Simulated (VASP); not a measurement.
# TaN (P-6m2) in VASP: further runs

The runs below take TaN through relaxation of cell and atoms, single point, with B3LYP, PBE0.

Program: VASP 6.6.1. These are calculated values, not measurements. Logs are shortened: lines on timing, memory, paths and dates and some standing lists are left out, and cuts for length are marked.

### 1 The cell of the first run

The structure is hexagonal, space group P-6m2 (No. 187). Conventional cell: a = 2.938 Å, b = 2.938 Å, c = 2.883 Å, α = 90.00°, β = 90.00°, γ = 120.00°. Within 3.0 Å of Ta (site symmetry -6m2) lie 6 N at 2.23 Å and 8 Ta at 2.88 to 2.94 Å. N (site symmetry -6m2) has 6 Ta at 2.23 Å and 8 N at 2.88 to 2.94 Å within 3.0 Å.

### 2 Relaxation of cell and atoms, B3LYP

The input, POSCAR:

```
TaN
1.0
    2.9380011100      0.0000000000      0.0000000000
   -1.4690005500      2.5443836000      0.0000000000
    0.0000000000      0.0000000000      2.8830022100
Ta N
1 1
Direct
    0.3333333333      0.6666666667      0.5000000000
    0.0000000000      0.0000000000      0.0000000000
```

The input, INCAR.step1:

```
PREC = Accurate
ENCUT = 800
EDIFF = 1E-5
ISMEAR = -1
SIGMA = 0.05
LREAL = F
LASPH = T
NELM = 120
ALGO = Normal
LWAVE = T
LCHARG = F
GGA = PE
NBANDS = 15
GGA_COMPAT = F
IBRION = 2
ISIF = 3
EDIFFG = -0.005
NELMIN = 4
NSW = 100
KPAR = 8
```

The input, INCAR.step2:

```
PREC = Accurate
ENCUT = 800
EDIFF = 1E-7
ISMEAR = -1
SIGMA = 0.05
LREAL = F
LASPH = T
NELM = 120
ALGO = Normal
ISIF = 3
LWAVE = F
LCHARG = F
GGA = B3
LHFCALC = T
AEXX = 0.2
AGGAX = 0.72
AGGAC = 0.81
ALDAC = 0.19
PRECFOCK = Normal
IBRION = 2
NSW = 60
EDIFFG = -0.01
ISTART = 1
GGA_COMPAT = F
NELMIN = 4
KPAR = 8
```

The input, KPOINTS:

```
Automatic mesh
0
Gamma
  5 5 5
```

Potentials or basis: VASP PAW PBE potentials, release 64 (Ta_pv, N).

The run is started by

```sh
> cat potpaw_PBE.64/Ta_pv/POTCAR potpaw_PBE.64/N/POTCAR > POTCAR
> cp INCAR.step1 INCAR
> mpirun -np 8 vasp_std > vasp.out
> cp INCAR.step2 INCAR
> mpirun -np 8 vasp_std > vasp.out
```

OUTCAR:

```text
PREC = Accurate
   ENCUT = 800
   EDIFF = 1E-7
   ISMEAR = -1
   LREAL = F
   LASPH = T
   NELM = 120
   ISIF = 3
   GGA = B3
   LHFCALC = T
   AEXX = 0.2
   PRECFOCK = Normal
   IBRION = 2
   NSW = 60
   EDIFFG = -0.01
   ISTART = 1
   NELMIN = 4

 ion  position               nearest neighbor table
   1  0.333  0.667  0.500-   2 2.23   2 2.23   2 2.23   2 2.23   2 2.23   2 2.23
   2  0.000  0.000  0.000-   1 2.23   1 2.23   1 2.23   1 2.23   1 2.23   1 2.23

  LATTYP: Found a hexagonal cell.
 ALAT       =     2.9380011100
 C/A-ratio  =     0.9812801636

  Lattice vectors:

 A1 = (   2.9380011100,   0.0000000000,   0.0000000000)
 A2 = (  -1.4690005500,   2.5443836000,   0.0000000000)
 A3 = (   0.0000000000,   0.0000000000,   2.8830022100)

Analysis of symmetry for initial positions (statically):
=====================================================================
 Subroutine PRICEL returns:
 Original cell was already a primitive cell.

 Routine SETGRP: Setting up the symmetry group for a
 hexagonal supercell.

 Subroutine GETGRP returns: Found 12 space group operations
 (whereof 12 operations were pure point group operations)
 out of a pool of 24 trial point group operations.

The static configuration has the point symmetry D_3h.

Analysis of symmetry for dynamics (positions and initial velocities):
=====================================================================
 Subroutine PRICEL returns:
 Original cell was already a primitive cell.

 Routine SETGRP: Setting up the symmetry group for a
 hexagonal supercell.

 Subroutine GETGRP returns: Found 12 space group operations
 (whereof 12 operations were pure point group operations)
 out of a pool of 24 trial point group operations.

The dynamic configuration has the point symmetry D_3h.

 Subroutine INISYM returns: Found 12 space group operations
 (whereof 12 operations are pure point group operations),
 and found     1 'primitive' translations

----------------------------------------------------------------------------------------

                                     Primitive cell

  volume of cell :      21.5516

[... 72 lines left out ...]
   ISPIN  =      1    spin polarized calculation?
   LNONCOLLINEAR =      F non collinear calculations
   LSORBIT =      F    spin-orbit coupling
   LASPH  =      T    aspherical Exc in radial PAW
   ENCUT  =  800.0 eV  58.80 Ry    7.67 a.u.   6.78  6.78  6.65*2*pi/ulx,y,z
   NELM   =    120;   NELMIN=  4; NELMDL=  0     # of ELM steps
   EDIFF  = 0.1E-06   stopping-criterion for ELM
   LREAL  =      F    real-space projection
   EDIFFG = -.1E-01   stopping-criterion for IOM
   NSW    =     60    number of steps for IOM
   IBRION =      2    ionic relax: 0-MD 1-quasi-New 2-CG
   NFREE  =      1    steps in history (QN), initial steepest desc. (CG)
   ISIF   =      3    stress and relaxation
   ISYM   =      3    0-nonsym 1-usesym 2-fastsym
   POTIM  = 0.5000    time-step for ionic-motion
   TEBEG  =    0.0;   TEEND  =   0.0 temperature during run
   PSTRESS=    0.0 pullay stress
   NELECT =      16.0000    total number of electrons
   NUPDOWN=      -1.0000    fix difference up-down
   EMIN   =  10.00;   EMAX   =-10.00  energy-range for DOS
   EFERMI =   0.00;   METHOD = LEGACY
   ISMEAR =    -1;   SIGMA  =   0.05  broadening in eV -4-tet -1-fermi 0-gaus
   EFERMI_NEDOS =   21; number of points for ismear=-14 and -15
   IALGO  =     38    algorithm
   IMIX   =      1    mixing-type and parameters
     AMIX     =   0.40;   BMIX     =  1.00
     AMIX_MAG =   1.60;   BMIX_MAG =  1.00
  volume/ion in A,a.u.               =      10.78        72.72
  Fermi-wavevector in a.u.,A,eV,Ry     =   1.482364  2.801263 29.897501  2.197404
  Thomas-Fermi vector in A             =   2.596160
   LORBIT       =      0    0 simple, 1 ext, 2 COOP (PROOUT), +10 PAW based schemes
   GGA     = B3    functional components
   LHFCALC =     T    Hartree Fock is set to
   PRECFOCK=normal    Normal, Fast or Accurate (Low or Medium for compatibility)
   ENCUT4O =  -1.0   cutoff for four orbital integrals eV
   NKREDX  =     1    reduce k-point grid by
   NKREDY  =     1    reduce k-point grid by
   NKREDZ  =     1    reduce k-point grid by
   AEXX    =    0.2000 exact exchange contribution
   HFSCREEN=    0.0000 screening length (either q_TF or 0.3 A-1)
   HFSCREENC=   0.0000 screening length for correlation (either q_TF or 0.3 A-1)
   ENCUTFOCK=  -1.0 apply spherical cutoff to Coloumb kernel
   IVDW    =     0    specifies the selected vdW correction
   LEPSILON=     F    determine dielectric tensor
   LRPA    =     F    only Hartree local field effects (RPA)
 conjugate gradient relaxation of ions
 non-spin polarized calculation
  energy-cutoff  :      800.00
  volume of cell :       21.55
 maximum number of plane-waves:      1120
 NGX is ok and might be reduce to    28

--------------------------------------- Ionic step        1  -------------------------------------------

 number of electron      15.9999999 magnetization

 Free energy of the ion-electron system (eV)
  ---------------------------------------------------
  ext. energy  EPLUGINS =         0.00000000
  ---------------------------------------------------
  free energy    TOTEN  =       -25.31715625 eV

  energy without entropy =      -25.31711227  energy(sigma->0) =      -25.31713426

------------------------ aborting loop EDIFF was not reached (unconverged)  ----------------------------

  FORCE on cell =-STRESS in cart. coord.  units (eV):
  Direction    XX          YY          ZZ          XY          YZ          ZX
  --------------------------------------------------------------------------------------
  -------------------------------------------------------------------------------------
  Total        1.0450104      1.0450104      1.0852344      0.0000000      0.0000000      0.0000000
  in kB       77.6875929     77.6875930     80.6779034      0.0000002      0.0000000      0.0000000
  external PRESSURE =      78.6843631 kB  Pullay stress =       0.0000000 kB
[... 275 lines left out ...]
--------------------------------------- Ionic step        9  -------------------------------------------

 number of electron      15.9999999 magnetization

 Free energy of the ion-electron system (eV)
  ---------------------------------------------------
  ext. energy  EPLUGINS =         0.00000000
  ---------------------------------------------------
  free energy    TOTEN  =       -25.32831648 eV

  energy without entropy =      -25.32827411  energy(sigma->0) =      -25.32829530

 E-fermi :   8.3830     XC(G=0): -10.4919

 val. band max:        8.0673381196   @ k =   0.0000   0.0000   0.4000
 cond. band min:       8.6985724989   @ k =   0.0000   0.0000   0.4000
 fundamental gap:      0.6312343793
 Fermi energy:         8.3829552807

 k-point     1 :       0.0000    0.0000    0.0000
  band No.  band energies     occupation
      1     -28.9996      2.00000
      2     -28.7503      2.00000
      3     -28.7454      2.00000
      4     -11.3746      2.00000
      5       2.7869      2.00000
      6       2.8010      2.00000
      7       3.2986      2.00000
      8       4.5033      2.00000
      9      11.2402      0.00000
     10      12.4924      0.00000
     11      12.5174      0.00000
     12      12.9809      0.00000
[... 237 lines left out ...]
  FREE ENERGIE OF THE ION-ELECTRON SYSTEM (eV)
  ---------------------------------------------------
  free  energy   TOTEN  =       -25.3283164806 eV

  energy  without entropy=      -25.3282741107  energy(sigma->0) =      -25.32829530

 reached required accuracy - stopping structural energy minimisation
```

It took 72 min on 8 MPI ranks of Intel Xeon Platinum 8259CL at 2.50GHz (Skylake/Cascade Lake), shared host; peak memory 0.19 GiB.

Results:

```
Free energy                           : -25.3283 eV
Relaxed volume                        : 11.01 Å³/atom
Relaxed cell                          : a = 2.960 Å, b = 2.960 Å, c = 2.902 Å, α = 90.00°, β = 90.00°, γ = 120.00°
Space group after relaxing (to 0.1 Å) : P-6m2 (No. 187)
Energy gained by relaxing             : 5.6 meV/atom
Ionic steps                           : 9
Pressure after relaxing               : 0.0 GPa
Band gap on the k mesh                : 0.63 eV
```

The path:
```csv
step,energy change (eV),largest force (eV/Å),pressure (GPa),volume (Å³)
1,0.0000,0.0000,7.87,21.55
2,0.0560,0.0000,-16.73,23.24
3,-0.0111,0.0000,-0.13,22.03
4,-0.0111,0.0000,0.00,22.02
5,-0.0111,0.0000,0.15,22.01
6,-0.0111,0.0000,0.16,22.02
7,-0.0112,0.0000,0.16,22.01
8,-0.0111,0.0000,-0.24,22.04
9,-0.0112,0.0000,-0.01,22.02
```

Final structure:
```
Ta N
1.0
     2.96007    0.00000    0.00000
    -1.48004    2.56350    0.00000
     0.00000    0.00000    2.90232
Ta N
1 1
Cartesian
  0.0000 1.7090 1.4512
  -1.4800 2.5635 0.0000
```

Levels at points of the mesh, in eV from the valence-band top:
```
           k point  band 5  band 6  band 7  band 8  band 9  band 10  band 11  band 12
(0.00, 0.00, 0.00)   -5.28   -5.27   -4.77   -3.56    3.17     4.43     4.45     4.91
```

Caveat: the k points lie up to 0.49 Å⁻¹ apart in the final cell; the PAW data sets were made with another functional, which shifts forces and pressure a little; spin-orbit coupling is left out, which moves the levels of the heavy elements. A k mesh can miss the band edges.

### 3 Single point, PBE0

This run uses another cell than the first one, of 10.68 Å³/atom.

The input, POSCAR:

```
TaN
1.0
    2.9295430083     -0.0000000029      0.0000000000
   -1.4647715017      2.5370586681      0.0000000000
    0.0000000000      0.0000000000      2.8732895143
Ta N
1 1
Direct
    0.3333333333      0.6666666667      0.5000000000
    0.0000000000      0.0000000000      0.0000000000
```

The input, INCAR.step1:

```
SYSTEM = TaN
  PREC = Accurate
  ENCUT = 640
  EDIFF = 1E-5
  ISMEAR = -1
  SIGMA = 0.05
  LREAL = .FALSE.
  LASPH = .TRUE.
  NELM = 120
  ALGO = Normal
  ISIF = 2
  LWAVE = .TRUE.
  NBANDS = 15
  GGA = PE
  GGA_COMPAT = .FALSE.
  KPAR = 8
```

The input, INCAR.step2:

```
SYSTEM = TaN
  PREC = Accurate
  ENCUT = 640
  EDIFF = 1E-6
  ISMEAR = -1
  SIGMA = 0.05
  LREAL = .FALSE.
  LASPH = .TRUE.
  NELM = 120
  ALGO = Normal
  ISIF = 2
  LWAVE = .FALSE.
  LCHARG = .TRUE.
  GGA = PE
  LHFCALC = .TRUE.
  AEXX = 0.25
  PRECFOCK = Normal
  LVHAR = .TRUE.
  NBANDS = 15
  ISTART = 1
  GGA_COMPAT = .FALSE.
  KPAR = 8
```

The input, KPOINTS:

```
Automatic mesh
0
G
  5 5 5
  0 0 0
```

Potentials or basis: VASP PAW PBE potentials, release 64 (Ta_pv, N).

The run is started by

```sh
> cat potpaw_PBE.64/Ta_pv/POTCAR potpaw_PBE.64/N/POTCAR > POTCAR
> cp INCAR.step1 INCAR
> mpirun -np 8 vasp_std > vasp.out
> cp INCAR.step2 INCAR
> mpirun -np 8 vasp_std > vasp.out
```

It took 6.8 min on 8 MPI ranks of AMD EPYC 7R43 (Zen 3), shared host; peak memory 0.13 GiB.

The run converged. Its results:

| Quantity | Value |
| --- | --- |
| Free energy | -28.1714 eV |
| Pressure | -0.9 GPa |
| Band gap on the k mesh | 0.71 eV |

Stress tensor (GPa, compression positive):
```
-0.90  0.00  0.00
 0.00 -0.90  0.00
 0.00  0.00 -0.81
```

Levels at points of the mesh, in eV from the valence-band top:
| k point | band 6 | band 7 | band 8 | band 9 | band 10 | band 11 |
| --- | --- | --- | --- | --- | --- | --- |
| (0.00, 0.00, 0.00) | -5.68 | -5.22 | -3.87 | 3.36 | 4.84 | 4.85 |

Caveat: the k points lie up to 0.50 Å⁻¹ apart; the PAW data sets were made with another functional, which shifts forces and pressure a little; spin-orbit coupling is left out, which moves the levels of the heavy elements. A k mesh can miss the band edges.
